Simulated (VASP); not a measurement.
Write the native input for VASP 6.6.1 that does the following.

```
Task                               : single point
Functional                         : HSE06
Potentials or basis                : VASP PAW PBE potentials, release 64 (Al, As, Ga_d)
Cutoff                             : 520 eV
k mesh                             : 4 × 4 × 4
Occupations                        : gaussian, width 0.01 eV
Spin                               : no spin polarisation
Dipole correction                  : no
Grid for exact exchange (PRECFOCK) : Fast
Further INCAR settings             : ALGO = Normal; EDIFF = 1e-06; NBANDS = 31
Share of exact exchange            : 0.25
Screening parameter                : 0.2079 1/Å
```

AlGa2As3:

```
Al As Ga
1.0
    -2.00555    6.01626    2.83480
     2.00555   -6.01626    2.83480
     2.00555    6.01626   -2.83480
Al As Ga
1 3 2
Direct
  0.99927 0.99927 0.00000
  0.75014 0.25014 0.50000
  0.41660 0.25001 0.16659
  0.08343 0.25001 0.83341
  0.66714 0.00028 0.66686
  0.33342 0.00028 0.33314
```

The input as run:

POSCAR

```
AlGa2As3
1.0
   -2.0055488369      6.0162553552      2.8348041631
    2.0055488369     -6.0162553552      2.8348041631
    2.0055488369      6.0162553552     -2.8348041631
Al As Ga
1 3 2
Direct
   -0.0007339419     -0.0007339419      0.0000000000
    0.7501398560      0.2501398560      0.5000000000
    0.4166020127      0.2500147254      0.1665872873
    0.0834274381      0.2500147254      0.8334127127
    0.6671413519      0.0002823176      0.6668590344
    0.3334232832      0.0002823176      0.3331409656
```

INCAR.step1

```
SYSTEM = AlGa2As3
PREC = Accurate
ENCUT = 520
EDIFF = 1E-5
ISMEAR = 0
SIGMA = 0.01
LREAL = .False.
LASPH = .True.
NELM = 60
ALGO = Normal
ISIF = 2
LWAVE = .True.
LCHARG = .False.
GGA = PE
NBANDS = 31
KPAR = 4
```

INCAR.step2

```
SYSTEM = AlGa2As3
PREC = Accurate
ENCUT = 520
EDIFF = 1E-6
ISMEAR = 0
SIGMA = 0.01
LREAL = .False.
LASPH = .True.
NELM = 60
ALGO = Normal
ISIF = 2
LWAVE = .False.
LCHARG = .False.
GGA = PE
LHFCALC = .True.
HFSCREEN = 0.2079
PRECFOCK = Fast
ISTART = 1
NBANDS = 31
KPAR = 4
```

KPOINTS

```
regular mesh
0
Gamma
  4 4 4
  0 0 0
```

Potentials or basis: VASP PAW PBE potentials, release 64 (Al, As, Ga_d).

Launch:

```bash
$ cat potpaw_PBE.64/Al/POTCAR potpaw_PBE.64/As/POTCAR potpaw_PBE.64/Ga_d/POTCAR > POTCAR
$ cp INCAR.step1 INCAR
$ mpirun -np 4 vasp_std > vasp.out
$ cp INCAR.step2 INCAR
$ mpirun -np 4 vasp_std > vasp.out
```

Results of the run:

```
Pressure               : 0.3 GPa
Largest force          : 0.035 eV/Å
Band gap on the k mesh : 1.82 eV
```

Caveat: the PAW data sets were made with another functional, which shifts forces and pressure a little.

Wall time 35 min on 4 MPI ranks on Intel(R) Xeon(R) 6975P-C (Granite Rapids), with other jobs on the host, peak memory 0.59 GiB a rank.
